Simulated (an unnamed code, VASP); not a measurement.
**Hg: VASP beside the unnamed code**

```
CELL_PARAMETERS angstrom
0.00000 2.25955 2.25955
2.25955 0.00000 2.25955
2.25955 2.25955 0.00000
ATOMIC_POSITIONS crystal
Hg 0.00000 0.00000 0.00000
```

Alike in both runs: task relaxation of cell and atoms; functional revPBE; k mesh 12 × 12 × 12; occupations fermi-dirac, width 0.1 eV; no spin polarisation.

|  | VASP | unnamed code |
| --- | --- | --- |
| version | VASP 6.6.1 | unnamed code |
| potentials or method | VASP PAW PBE potentials, release 64 (Hg_sv_GW), cutoff 550 eV | plane waves (420 eV) with PAW, scalar-relativistic |
| valence electrons in the cell | 20 | 20 |

The unnamed code gave:

* relaxed volume (Å³/atom): 108.76
* relaxed length of the cell vector where the two differ most in proportion (Å): 5.358

Question: Estimate VASP's values.

Answer: Relaxed volume (Å³/atom): 30.03; relaxed length of the cell vector where the two differ most in proportion (Å): 3.489.

VASP's potentials were made for PBE, not for revPBE. One of these differences is far larger than is usual between the two programs; its cause wasn't traced. The unnamed code's warnings: xc potential rough in thin density.

Neither program's run includes spin-orbit coupling. Noted on VASP's run: the volume moved by over 15 %.

Run times:

- unnamed code: 23 s of wall time on 2 threads of an Intel Xeon Platinum 8559C (Emerald Rapids).

Each run was timed once on a host shared with other jobs, which can slow it. The unnamed code's time covers its whole relaxation, of 31 steps. The unnamed code was a development build.
